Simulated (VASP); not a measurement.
A run of VASP 6.6.1:

The input INCAR:

```
ALGO     = Normal         # electronic algorithm
EDIFF    = 1E-6           # SCF threshold, eV
ENCUT    = 600            # plane-wave cutoff, eV
GGA      = PE             # functional
GGA_COMPAT= F            
ISIF     = 2              # what is computed and relaxed
ISMEAR   = 0              # smearing method
ISPIN    = 2              # spin polarisation
LASPH    = T              # aspherical terms in the spheres
LCHARG   = T              # write CHGCAR
LELF     = T              # ELF
LMAXMIX  = 4              # l up to which the mixer works
LORBIT   = 11             # projections on sites
LREAL    = F              # projectors in reciprocal space
LVHAR    = T            
LWAVE    = F              # write WAVECAR
MAGMOM   = 0 0 1 1 0 0    # initial moments
NBANDS   = 40             # bands
NELM     = 200            # most SCF steps
PREC     = Accurate       # precision mode
SIGMA    = 0.1            # smearing width, eV
```

File KPOINTS:

```
k-points
0
Gamma
  6 6 4
```

The input POSCAR:

```
CaZrN
1.0
    4.1696169600      0.0000000000      0.0000000000
   -2.0848084800      3.6109942100      0.0000000000
    0.0000000000      0.0000000000      6.6946347700
Ca Zr N
2 2 2
Direct
    0.6666666700      0.3333333300      0.7500000000
    0.3333333300      0.6666666700      0.2500000000
    0.0000000000      0.0000000000      0.5000000000
    0.0000000000      0.0000000000      0.0000000000
    0.6666666700      0.3333333300      0.2500000000
    0.3333333300      0.6666666700      0.7500000000
```

Potentials or basis: VASP PAW PBE potentials, release 64 (Ca_sv, Zr_sv, N).

Launch:

```sh
$ cat potpaw_PBE.64/Ca_sv/POTCAR potpaw_PBE.64/Zr_sv/POTCAR potpaw_PBE.64/N/POTCAR > POTCAR
$ mpirun -np 1 vasp_std > vasp.out
```

Hardware: 1 thread of Intel Xeon 8259CL, with other jobs on the host.

Problem. How long does it take, and how much memory?

Solution. Run time: 7.9 min on 1 thread of Intel Xeon 8259CL, with other jobs on the host, peak memory 0.41 GiB. Counts: scf iterations 17, k points 21.
